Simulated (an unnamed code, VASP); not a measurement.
## Si12CO in VASP and in the unnamed code

```
CELL_PARAMETERS angstrom
7.73507 0.00000 0.00000
0.00000 5.46952 0.00000
0.00000 0.00000 21.72384
ATOMIC_POSITIONS crystal
Si 0.25000 0.00000 0.18413
Si 0.75000 0.00000 0.18413
Si 0.00000 0.25000 0.18413
Si 0.50000 0.25000 0.18413
Si 0.00000 0.50244 0.27104
Si 0.50000 0.50244 0.27104
Si 0.25000 0.74756 0.27104
Si 0.75000 0.74756 0.27104
Si 0.25000 0.00986 0.35555
Si 0.75000 0.00986 0.35555
Si 0.00000 0.24014 0.35555
Si 0.50000 0.24014 0.35555
C 0.00000 0.00986 0.42229
O 0.86843 0.92414 0.43611
```

Alike in both runs: task single point; functional PBE; k mesh 4 × 5 × 1; occupations gaussian, width 0.05 eV; no spin polarisation.

```csv
,VASP,unnamed code
version,VASP 6.6.1,unnamed code
potentials or method,"VASP PAW PBE potentials, release 64 (Si, C, O)","scalar-relativistic, plane waves, PAW"
plane-wave cutoff (eV),520,420
valence electrons in the cell,58,58
```

The unnamed code gave:

* gap on the k mesh at the Fermi level (eV): none
* rms of the force components (eV/Å): 1.491

**Question.** Which values does VASP return?

**Answer.** gap on the k mesh at the Fermi level (eV): none; rms of the force components (eV/Å): 1.660.

Atom by atom the forces differ by 0.177 eV/Å (rms over components). A gap of «none» marks a metal or a gap that the smearing closes.

Noted on VASP's run: the standard files for N, O and F lose accuracy on very short bonds.

How long it took:

- unnamed code: 19 s of wall time on 1 thread of an AMD EPYC 9R45 (Zen 5), started by `dft run input.yaml --threads 1 --pin off --max-ram 3072MiB --backend cpu --events-out ev --progress --plain --runs-dir out`.

Each time is that of a single run on a host shared with other jobs, which can slow it. A time includes anything else that the run computed. The unnamed code was a development build. These times show the scale of the cost.
